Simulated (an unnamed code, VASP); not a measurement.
ZrS2: VASP beside the unnamed code

Contents of INCAR:

```
SYSTEM = ZrS2
ALGO     = Normal         ! electronic algorithm
DIPOL    = 0.5 0.5 0.299
EDIFF    = 1E-6           ! SCF threshold, eV
ENCUT    = 400            ! plane-wave cutoff, eV
GGA      = PE             ! functional
GGA_COMPAT= .False.      
IDIPOL   = 3            
ISIF     = 2              ! what is computed and relaxed
ISMEAR   = 0              ! smearing method
IVDW     = 12             ! dispersion correction
LASPH    = .True.         ! aspherical terms in the spheres
LCHARG   = .False.        ! write CHGCAR
LDIPOL   = .True.       
LREAL    = .False.        ! projectors in reciprocal space
LWAVE    = .False.        ! write WAVECAR
NBANDS   = 19             ! bands
NELM     = 120            ! most SCF steps
NELMDL   = -8           
PREC     = Accurate       ! precision mode
SIGMA    = 0.05           ! smearing width, eV
```

KPOINTS

```
k-points
0
Gamma
  9 9 1
  0 0 0
```

POSCAR

```
ZrS2
1.0
    3.5417235633      0.0000000000      0.0000000000
   -1.7708617817      3.0672225790      0.0000000000
    0.0000000000      0.0000000000     18.6514113636
Zr S
1 2
Direct
    0.0000000000      0.0000000000      0.2989428292
    0.3333333333      0.6666666667      0.3834246762
    0.3333333333      0.6666666667      0.2144609822
```

Input for the unnamed code:

```yaml
crystal:
  lattice:
    - [3.5417235633, 0.0, 0.0]
    - [-1.7708617817, 3.067222579, 0.0]
    - [0.0, 0.0, 18.6514113636]
  atoms:
    - { symbol: Zr, position: [0.0, 0.0, 0.2989428292] }
    - { symbol: S, position: [0.3333333333, 0.6666666667, 0.3834246762] }
    - { symbol: S, position: [0.3333333333, 0.6666666667, 0.2144609822] }
basis:
  ecutwfc: 420
kpoints:
  mp_grid: { grid: [9, 9, 1] }
hamiltonian:
  xc: pbe
  pseudopotentials: { kind: paw, paw: { folder: soft_1 } }
  dispersion: d3bj
scf:
  occupations: { method: gaussian, width: 0.05 }
output:
  forces: true
  eigenvalues: true
efield:
  axis: 3
  dipole_correction: true
  ramp_width: 0.04
```

Alike in both runs: task single point; functional PBE; dispersion D3(BJ); k mesh 9 × 9 × 1; occupations gaussian, width 0.05 eV; no spin polarisation.

```csv
,VASP,unnamed code
version,VASP 6.6.1,unnamed code
potentials or method,"VASP PAW PBE potentials, release 64 (Zr_sv, S), cutoff 400 eV","scalar-relativistic, plane waves, PAW"
valence electrons in the cell,24,24
```

|  | VASP | unnamed code | unnamed code less VASP |
| --- | --- | --- | --- |
| gap on the k mesh at the Fermi level (eV) | 1.03 | 1.02 | -0.007 |
| least direct gap on the mesh (eV) | 1.27 | 1.26 | -0.009 |

Time and hardware:

- unnamed code: 3.9 s of wall time on 1 thread of an Intel Xeon Platinum 8488C (Sapphire Rapids), started by `dft run input.yaml --threads 1 --pin off --max-ram 3072MiB --backend cpu --events-out ev --progress --plain --runs-dir out`.

Each time is that of a single run on a host shared with other jobs, which can slow it. A run may also have computed things that aren't shown. The unnamed code was a development build. These times show the scale of the cost.
